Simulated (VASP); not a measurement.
# Zn in VASP: electric field gradients with PBE

Aim: the electric field gradients of Zn with PBE.

All numbers are computed with VASP 6.6.1; they aren't measurements. Logs are shortened: lines on timing, memory, paths and dates and some standing lists are left out, and cuts for length are marked.

## (1) The cell of the first run

The cell holds a slab with vacuum, 1 atom: a = 2.555 Å, b = 2.555 Å, c = 16.000 Å, α = 90.00°, β = 90.00°, γ = 120.00°.

## (2) Electric field gradients, PBE

INCAR

```
PREC     = Accurate       # precision mode
ENCUT    = 400            # plane-wave cutoff, eV
EDIFF    = 1E-8           # SCF threshold, eV
ISMEAR   = -1             # smearing method
SIGMA    = 0.03           # smearing width, eV
LREAL    = F              # projectors in reciprocal space
LASPH    = T              # aspherical terms in the spheres
NELM     = 120            # most SCF steps
ALGO     = Normal         # electronic algorithm
ISIF     = 2              # what is computed and relaxed
LWAVE    = F              # write WAVECAR
LCHARG   = F              # write CHGCAR
LDIPOL   = T            
IDIPOL   = 3            
DIPOL    = 0.5 0.5 0.500
GGA      = PE             # functional
LEFG     = T            
NBANDS   = 12             # bands
GGA_COMPAT= F            
NELMDL   = -8
```

KPOINTS

```
regular mesh
0
Gamma
  15 15 1
```

POSCAR

```
Zn
1.0
    2.5548326684      0.0000000000      0.0000000000
   -1.2774163342      2.2125499932      0.0000000000
    0.0000000000      0.0000000000     16.0000000000
Zn
1
Direct
    0.0000000000      0.0000000000      0.5000000000
```

Potentials or basis: VASP PAW PBE potentials, release 64 (Zn).

The run is started by

```sh
> cat potpaw_PBE.64/Zn/POTCAR > POTCAR
> mpirun -np 1 vasp_std > vasp.out
```

OUTCAR:

```text
PREC = Accurate
   ENCUT = 400
   EDIFF = 1E-8
   ISMEAR = -1
   LREAL = F
   LASPH = T
   NELM = 120
   ISIF = 2
   GGA = PE
   NELMDL = -8

 ion  position               nearest neighbor table
   1  0.000  0.000  0.500-

  LATTYP: Found a hexagonal cell.
 ALAT       =     2.5548326684
 C/A-ratio  =     6.2626410715

  Lattice vectors:

 A1 = (   2.5548326684,   0.0000000000,   0.0000000000)
 A2 = (  -1.2774163342,   2.2125499932,   0.0000000000)
 A3 = (   0.0000000000,   0.0000000000,  16.0000000000)

Analysis of symmetry for initial positions (statically):
=====================================================================
 Subroutine PRICEL returns:
 Original cell was already a primitive cell.

 Routine SETGRP: Setting up the symmetry group for a
 hexagonal supercell.

 Subroutine GETGRP returns: Found 24 space group operations
 (whereof 24 operations were pure point group operations)
 out of a pool of 24 trial point group operations.

The static configuration has the point symmetry D_6h.

Analysis of symmetry for dynamics (positions and initial velocities):
=====================================================================
 Subroutine PRICEL returns:
 Original cell was already a primitive cell.

 Routine SETGRP: Setting up the symmetry group for a
 hexagonal supercell.

 Subroutine GETGRP returns: Found 24 space group operations
 (whereof 24 operations were pure point group operations)
 out of a pool of 24 trial point group operations.

The dynamic configuration has the point symmetry D_6h.

 Subroutine INISYM returns: Found 24 space group operations
 (whereof 24 operations are pure point group operations),
 and found     1 'primitive' translations

----------------------------------------------------------------------------------------

                                     Primitive cell

  volume of cell :      90.4431

  direct lattice vectors                    reciprocal lattice vectors
     2.554832668  0.000000000  0.000000000     0.391415067  0.225983594  0.000000000
    -1.277416334  2.212549993  0.000000000     0.000000000  0.451967189  0.000000000
     0.000000000  0.000000000 16.000000000     0.000000000  0.000000000  0.062500000

  length of vectors
     2.554832668  2.554832668 16.000000000     0.451967189  0.451967189  0.062500000

  position of ions in fractional coordinates (direct lattice)
     0.000000000  0.000000000  0.500000000

  ion indices of the primitive-cell ions
   primitive index   ion index
                 1           1

----------------------------------------------------------------------------------------

 KPOINTS: regular mesh

Automatic generation of k-mesh.
 Grid dimensions read from file:
 generate k-points for:   15   15    1

 Generating k-lattice:

  Cartesian coordinates                     Fractional coordinates (reciprocal lattice)
     0.026094338  0.015065573  0.000000000     0.066666667  0.000000000  0.000000000
     0.000000000  0.030131146  0.000000000     0.000000000  0.066666667  0.000000000
     0.000000000  0.000000000  0.062500000     0.000000000  0.000000000  1.000000000

  Length of vectors
     0.030131146  0.030131146  0.062500000

  Shift w.r.t. Gamma in fractional coordinates (k-lattice)
     0.000000000  0.000000000  0.000000000

 Subroutine IBZKPT returns following result:
 ===========================================

 Found     27 irreducible k-points:

 Following reciprocal coordinates:
            Coordinates               Weight
  0.000000  0.000000  0.000000      1.000000
  0.066667  0.000000  0.000000      6.000000
  0.133333  0.000000  0.000000      6.000000
  0.200000  0.000000  0.000000      6.000000
  0.266667  0.000000  0.000000      6.000000
  0.333333  0.000000  0.000000      6.000000
[... 16 lines left out ...]
  0.333333  0.200000  0.000000     12.000000
  0.400000  0.200000  0.000000      6.000000
 [... further k-points ...]
   k-points           NKPTS =     27   k-points in BZ     NKDIM =     27   number of bands    NBANDS=     12
   number of dos      NEDOS =    301   number of ions     NIONS =      1
   total plane-waves  NPLWV =  34992
   dimension x,y,z NGX =    18 NGY =   18 NGZ =  108
   dimension x,y,z NGXF=    36 NGYF=   36 NGZF=  216
   ions per type =               1
   NGX,Y,Z   is equivalent  to a cutoff of  11.71, 11.71, 11.22 a.u.
   NGXF,Y,Z  is equivalent  to a cutoff of  23.43, 23.43, 22.44 a.u.
 SYSTEM =  unknown system
   PREC   = accura    normal or accurate (medium, high low for compatibility)
   ISTART =      0    job   : 0-new  1-cont  2-samecut
   ICHARG =      2    charge: 1-file 2-atom 10-const
   ISPIN  =      1    spin polarized calculation?
   LNONCOLLINEAR =      F non collinear calculations
   LSORBIT =      F    spin-orbit coupling
   LASPH  =      T    aspherical Exc in radial PAW
   ENCUT  =  400.0 eV  29.40 Ry    5.42 a.u.   4.17  4.17 26.09*2*pi/ulx,y,z
   NELM   =    120;   NELMIN=  2; NELMDL= -8     # of ELM steps
   EDIFF  = 0.1E-07   stopping-criterion for ELM
   LREAL  =      F    real-space projection
   EDIFFG = 0.1E-06   stopping-criterion for IOM
   NSW    =      0    number of steps for IOM
   IBRION =     -1    ionic relax: 0-MD 1-quasi-New 2-CG
   NFREE  =      0    steps in history (QN), initial steepest desc. (CG)
   ISIF   =      2    stress and relaxation
   ISYM   =      2    0-nonsym 1-usesym 2-fastsym
   POTIM  = 0.5000    time-step for ionic-motion
   TEBEG  =    0.0;   TEEND  =   0.0 temperature during run
   PSTRESS=    0.0 pullay stress
   NELECT =      12.0000    total number of electrons
   NUPDOWN=      -1.0000    fix difference up-down
   EMIN   =  10.00;   EMAX   =-10.00  energy-range for DOS
   EFERMI =   0.00;   METHOD = LEGACY
   ISMEAR =    -1;   SIGMA  =   0.03  broadening in eV -4-tet -1-fermi 0-gaus
   EFERMI_NEDOS =   21; number of points for ismear=-14 and -15
   IALGO  =     38    algorithm
   IMIX   =      4    mixing-type and parameters
     AMIX     =   0.40;   BMIX     =  1.00
     AMIX_MAG =   1.60;   BMIX_MAG =  1.00
  volume/ion in A,a.u.               =      90.44       610.34
  Fermi-wavevector in a.u.,A,eV,Ry     =   0.834981  1.577886  9.485896  0.697194
  Thomas-Fermi vector in A             =   1.948463
   LORBIT       =      0    0 simple, 1 ext, 2 COOP (PROOUT), +10 PAW based schemes
   GGA     = PE    functional components
   LHFCALC =     F    Hartree Fock is set to
   AEXX    =    0.0000 exact exchange contribution
   IVDW    =     0    specifies the selected vdW correction
   LEPSILON=     F    determine dielectric tensor
   LRPA    =     F    only Hartree local field effects (RPA)
 non-spin polarized calculation
  energy-cutoff  :      400.00
  volume of cell :       90.44
 maximum number of plane-waves:      1666
 NGX is ok and might be reduce to    18
   NGX =  9   NGY =  9   NGZ = 53

 dipolmoment           0.000000      0.000000     -0.000000 electrons x Angstroem

 number of electron      11.9999993 magnetization

 dipolmoment           0.000000      0.000000      0.000000 electrons x Angstroem

 Free energy of the ion-electron system (eV)
  ---------------------------------------------------
  ext. energy  EPLUGINS =         0.00000000
  ---------------------------------------------------
  free energy    TOTEN  =        -0.81999749 eV

  energy without entropy =       -0.81907951  energy(sigma->0) =       -0.81953850

 E-fermi :  -2.7859     XC(G=0):  -2.9272

 val. band max:       -3.1943322165   @ k =   0.1333   0.0000   0.0000
 cond. band min:      -2.7139414464   @ k =   0.1333   0.0667   0.0000
 fundamental gap:      0.4803907702
 Fermi energy:        -2.7858784449

 k-point     1 :       0.0000    0.0000    0.0000
  band No.  band energies     occupation
      1     -11.6169      2.00000
      2     -10.1334      2.00000
      3     -10.1334      2.00000
      4      -9.5953      2.00000
      5      -9.5953      2.00000
      6      -9.5267      2.00000
      7      -3.8635      2.00000
      8       0.3753      0.00000
      9       1.2441      0.00000
     10       1.6431      0.00000
     11       3.7543      0.00000
     12       4.1299      0.00000
[... 331 lines left out ...]
 k-point    24 :       0.4000    0.2000    0.0000
  band No.  band energies     occupation
      1     -10.5683      2.00000
      2     -10.3077      2.00000
      3      -9.9299      2.00000
      4      -9.7339      2.00000
      5      -9.6754      2.00000
      6      -2.0085      0.00000
      7      -0.5376      0.00000
      8       4.3211      0.00000
      9       5.0570      0.00000
     10       6.3303      0.00000
     11       8.7751      0.00000
     12       9.0227      0.00000

 [... further k-points ...]

------------------------ aborting loop because EDIFF is reached ----------------------------------------

 vacuum level on the upper side and lower side of the slab       (xc-potential included)        -0.077        -0.077

  FORCE on cell =-STRESS in cart. coord.  units (eV):
  Direction    XX          YY          ZZ          XY          YZ          ZX
  --------------------------------------------------------------------------------------
  -------------------------------------------------------------------------------------
  Total       -0.0013098     -0.0013098     -0.0587065      0.0000000     -0.0000000      0.0000000
  in kB       -0.0232035     -0.0232035     -1.0399705      0.0000000     -0.0000000      0.0000000
  external PRESSURE =      -0.3621258 kB  Pullay stress =       0.0000000 kB

 VOLUME and BASIS-vectors are now :
 -----------------------------------------------------------------------------
  energy-cutoff  :      400.00
  volume of cell :       90.44
      direct lattice vectors                 reciprocal lattice vectors
     2.554832668  0.000000000  0.000000000     0.391415067  0.225983594  0.000000000
    -1.277416334  2.212549993  0.000000000     0.000000000  0.451967189  0.000000000
     0.000000000  0.000000000 16.000000000     0.000000000  0.000000000  0.062500000

 POSITION                                       TOTAL-FORCE (eV/Angst)
 -----------------------------------------------------------------------------------
      0.00000      0.00000      8.00000        -0.000000      0.000000      0.000000
 -----------------------------------------------------------------------------------
    total drift:                                0.000000      0.000000      0.000000

  FREE ENERGIE OF THE ION-ELECTRON SYSTEM (eV)
  ---------------------------------------------------
  free  energy   TOTEN  =        -0.8199974909 eV

  energy  without entropy=       -0.8190795065  energy(sigma->0) =       -0.81953850

 Electric field gradients (V/A^2)
---------------------------------------------------------------------
 ion       V_xx      V_yy      V_zz      V_xy      V_xz      V_yz
---------------------------------------------------------------------
   1     -63.934   -63.928   127.861     0.005     0.000     0.000
---------------------------------------------------------------------

 Electric field gradients after diagonalization (V/A^2)
 (convention: |V_zz| > |V_xx| > |V_yy|)
----------------------------------------------------------------------
 ion       V_xx      V_yy      V_zz     asymmetry (V_yy - V_xx)/ V_zz
----------------------------------------------------------------------
   1     -63.937   -63.924   127.861       0.000
----------------------------------------------------------------------

           NMR quadrupolar parameters

 Cq : quadrupolar parameter    Cq=e*Q*V_zz/h
 eta: asymmetry parameters     (V_yy - V_xx)/ V_zz
 Q  : nuclear electric quadrupole moment in mb (millibarn)
----------------------------------------------------------------------
 ion       Cq(MHz)       eta       Q (mb)
----------------------------------------------------------------------
   1       0.309       0.000       1.000
----------------------------------------------------------------------

 vacuum level on the upper side and lower side of the slab         1.109         1.109
```

Wall time 41 s (1 thread of Intel Xeon 8481C, shared host); peak memory 0.18 GiB.

What came out:

```
Free energy                             : -0.8200 eV
Band gap on the k mesh                  : zero (bands 6 and 7 overlap by 4.00 eV)
Largest electric field gradient by atom : Zn +127.9 V/Å²
```

Electric field gradients, principal values (V/Å²):
```csv
atom,least,middle,greatest (by size)
1 Zn,-63.924,-63.937,127.861
```

Caveat: without QUAD_EFG the Cq values of the log hold for a quadrupole moment of 1 mb, not for the nuclei.

The gap in the log of VASP goes by the Fermi energy; the results here count the filled bands.